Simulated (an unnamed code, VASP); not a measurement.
# Ta: VASP beside the unnamed code

```
Ta
1.0
     4.61211    0.00000    0.00000
    -2.30605    3.99420    0.00000
     0.00000    0.00000    4.89498
Ta
4
Direct
  0.00000 0.00000 0.25000
  0.00000 0.00000 0.75000
  0.33333 0.66667 0.75000
  0.66667 0.33333 0.25000
```

Alike in both runs: functional PBE; k mesh 12 × 12 × 10; occupations gaussian, width 0.1 eV; no spin polarisation.

The unnamed code relaxed the structure, and its values are those at the end. VASP's run is a single point on that final structure, the one shown.

```csv
,VASP,unnamed code
version,VASP 6.6.1,unnamed code
potentials or method,"VASP PAW PBE potentials, release 64 (Ta_pv)","scalar-relativistic, plane waves, PAW"
plane-wave cutoff (eV),520,420
valence electrons in the cell,44,52
```

The unnamed code gave:

* gap on the k mesh at the Fermi level (eV): none
* pressure (GPa): 0.0

Q: Which values does VASP return?

A: gap on the k mesh at the Fermi level (eV): none; pressure (GPa): 0.2.

A gap of «none» marks a metal or a gap that the smearing closes. With one functional, cell and mesh, what is left measures potentials, basis and numerics. VASP's potentials hold 44 valence electrons a cell and the unnamed code's 52, so a difference there can come from the potentials and not from the codes.

Neither program's run includes spin-orbit coupling.
